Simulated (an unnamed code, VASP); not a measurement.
One calculation of BePt, two programs

```
Be Pt
1.0
     0.00000    2.09870    2.09870
     2.09870    0.00000    2.09870
     2.09870    2.09870    0.00000
Be Pt
1 1
Cartesian
  0.0000 0.0000 0.0000
  2.0987 2.0987 2.0987
```

Alike in both runs: task single point; functional r2SCAN; k mesh 14 × 14 × 14; no spin polarisation.

|  | VASP | unnamed code |
| --- | --- | --- |
| version | VASP 6.6.1 | unnamed code |
| potentials or method | VASP PAW PBE potentials, release 64 (Be, Pt) | PAW plane waves |
| plane-wave cutoff (eV) | 660 | 500 |
| occupations | fermi-dirac, width 0.1 eV | fermi-dirac |
| valence electrons in the cell | 12 | 20 |

VASP gave:

```
pressure (GPa) : 101.1
```

**Question.** What did the unnamed code give for the same quantities?

**Answer.** Pressure (GPa): 98.5.

VASP's potentials were made for PBE, not for r2SCAN. Both programs put the cell under a high pressure, so it lies far from rest at this level. VASP's potentials hold 12 valence electrons a cell and the unnamed code's 20, so a difference there can come from the potentials and not from the codes.

Spin-orbit coupling is off throughout.
